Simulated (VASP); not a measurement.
**CdAu2S2: single point with PBE**

The system is CdAu2S2.

```xyz
5
Lattice="3.6923 0.0000 0.0000 0.0000 3.6923 0.0000 0.0000 0.0000 7.1703" Properties=species:S:1:pos:R:3 pbc="T T T"
Cd    0.0000    0.0000    0.0000
S     1.8462    0.0000    3.5851
S     0.0000    1.8462    3.5851
Au    1.8462    1.8462    5.8147
Au    1.8462    1.8462    1.3556
```

The cell was built from a structure type or drawn by symmetry, and may not be a known phase.

- Program: VASP 6.6.1
- Task: single point
- Functional: PBE
- Potentials or basis: VASP PAW PBE potentials, release 64 (Cd, S, Au)
- Cutoff: 520 eV
- k mesh: 4 × 4 × 4
- Occupations: gaussian, width 0.1 eV
- Spin: no spin polarisation
- Dipole correction: no
- Further INCAR settings: ALGO = Normal; EDIFF = 1e-06; NBANDS = 31

```yaml
Pressure: 0.1 GPa
Largest_force: 0.040 eV/Å
Band_gap_on_the_k_mesh: zero (bands 23 and 24 overlap by 3.68 eV)
```

Forces in eV/Å, atoms in the order of the input:
```
Cd   0.000  0.000  0.000
S    0.000  0.000  0.000
S    0.000  0.000  0.000
Au   0.000  0.000 -0.040
Au   0.000  0.000  0.040
```

Levels at points of the mesh, in eV from the Fermi level:
```csv
k point,band 20,band 21,band 22,band 23,band 24,band 25,band 26,band 27
"(0.00, 0.00, 0.00)",-3.39,-3.39,-0.03,1.56,1.93,1.93,2.39,4.48
"(0.50, 0.00, 0.00)",-2.32,-2.11,-2.07,-1.95,-1.91,-1.83,2.67,2.78
"(0.50, 0.50, 0.00)",-1.23,-1.23,-0.34,-0.15,0.42,0.42,1.79,3.23
"(0.00, 0.00, 0.50)",-2.61,-2.61,-1.21,-0.08,1.99,1.99,3.84,4.06
"(0.50, 0.00, 0.50)",-2.31,-2.27,-2.25,-1.95,-1.62,0.28,0.88,1.72
"(0.50, 0.50, 0.50)",-3.09,-2.65,-0.95,1.77,2.26,2.26,3.10,3.24
```

It took 27 s on 1 thread of Intel(R) Xeon(R) Platinum 8559C (Emerald Rapids), on a shared host, peak memory 0.22 GiB.

Caveat: the k points lie up to 0.43 Å⁻¹ apart, too coarse for converged energies and pressures of a metal; spin-orbit coupling is left out, which moves the levels of the heavy elements.
